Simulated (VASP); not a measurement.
The system is CdIn2O4.

```
Cd In O
1.0
     0.00000    4.65748    4.65748
     4.65748    0.00000    4.65748
     4.65748    4.65748    0.00000
Cd In O
2 4 8
Direct
  0.00000 0.00000 0.00000
  0.25000 0.25000 0.25000
  0.62500 0.62500 0.62500
  0.12500 0.62500 0.62500
  0.62500 0.62500 0.12500
  0.62500 0.12500 0.62500
  0.86198 0.86198 0.86198
  0.83593 0.38802 0.38802
  0.86198 0.86198 0.41407
  0.38802 0.83593 0.38802
  0.41407 0.86198 0.86198
  0.38802 0.38802 0.38802
  0.86198 0.41407 0.86198
  0.38802 0.38802 0.83593
```

```yaml
Program: VASP 6.6.1
Task: relaxation of cell and atoms
Functional: PBEsol
Potentials_or_basis: VASP PAW PBE potentials, release 64 (Cd, In_d, O)
Cutoff: 600 eV
k_mesh: 4 × 4 × 4
Occupations: fermi-dirac, width 0.02 eV
Spin: no spin polarisation
```

At the start: pressure -4.8 GPa; volume 14.43 Å³/atom.

Problem. How do energy, volume and symmetry change on relaxing?

Solution. Over 8 steps the energy falls by 7.7 meV/atom and the volume is 13.93 Å³/atom (-3.5 %); space group Fd-3m (No. 227, to 0.1 Å) before and after.

Step by step:
```
step  energy change (eV)  largest force (eV/Å)  pressure (GPa)  volume (Å³)
   1              0.0000                0.1139           -4.78       202.06
   2             -0.0278                0.2765            4.53       189.73
   3             -0.1064                0.0862           -0.08       195.27
   4             -0.1063                0.0905            0.03       195.14
   5             -0.1079                0.0182            0.07       194.93
   6             -0.1080                0.0030            0.09       194.89
   7             -0.1080                0.0037           -0.07       195.09
   8             -0.1080                0.0006            0.00       195.00
```

Final structure:
```
CELL_PARAMETERS angstrom
0.00000 4.60258 4.60258
4.60258 0.00000 4.60258
4.60258 4.60258 0.00000
ATOMIC_POSITIONS crystal
Cd 0.00000 0.00000 0.00000
Cd 0.25000 0.25000 0.25000
In 0.62500 0.62500 0.62500
In 0.12500 0.62500 0.62500
In 0.62500 0.62500 0.12500
In 0.62500 0.12500 0.62500
O 0.86209 0.86209 0.86209
O 0.83626 0.38791 0.38791
O 0.86209 0.86209 0.41374
O 0.38791 0.83626 0.38791
O 0.41374 0.86209 0.86209
O 0.38791 0.38791 0.38791
O 0.86209 0.41374 0.86209
O 0.38791 0.38791 0.83626
```

Caveat: the PAW data sets were made with another functional, which shifts forces and pressure a little.

The PBEsol cell relaxation behind this (14 atoms in its input) needed 16 min on one MPI rank of virtual AMD Turin. Launch command: `mpirun -np 1 vasp_std > vasp.out`. The host was shared with other jobs, which can slow a run.
